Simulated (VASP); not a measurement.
Here is a VASP 6.6.1 calculation.

File INCAR:

```
SYSTEM = Rh
ALGO     = Fast           ! electronic algorithm
EDIFF    = 1E-6           ! SCF threshold, eV
ENCUT    = 520            ! plane-wave cutoff, eV
GGA      = PE             ! functional
ISIF     = 2              ! what is computed and relaxed
ISMEAR   = 0              ! smearing method
LASPH    = .TRUE.         ! aspherical terms in the spheres
LCHARG   = .TRUE.         ! write CHGCAR
LELF     = .TRUE.         ! ELF
LREAL    = .FALSE.        ! projectors in reciprocal space
LVHAR    = .TRUE.       
LWAVE    = .FALSE.        ! write WAVECAR
NBANDS   = 22             ! bands
NELM     = 100            ! most SCF steps
PREC     = Accurate       ! precision mode
SIGMA    = 0.15           ! smearing width, eV
```

Contents of KPOINTS:

```
k-points
0
G
  18 18 10
  0 0 0
```

File POSCAR:

```
Rh
1.0
    2.7248648783      0.0000000000      0.0000000000
   -1.3624324392      2.3598022065      0.0000000000
    0.0000000000      0.0000000000      4.6658000000
Rh
2
Direct
    0.6666666667      0.3333333333      0.7500000000
    0.3333333333      0.6666666667      0.2500000000
```

Potentials or basis: VASP PAW PBE potentials, release 64 (Rh_pv).

The run is started by

```sh
$ cat potpaw_PBE.64/Rh_pv/POTCAR > POTCAR
$ mpirun -np 1 vasp_std > vasp.out
```

(1) What does it give for the band gap on the k mesh?

(2) What does it give for the pressure?

Results:

(1) zero (bands 15 and 16 overlap by 2.25 eV).

(2) -12.7 GPa.

Caveat: the stress differs along the axes, from -20 to -9 GPa.

The PBE single point behind this (2 atoms in its input) took 55 s of wall time on one MPI rank of Intel Xeon 6975P-C (Granite Rapids). The host was shared, so the time is rough.
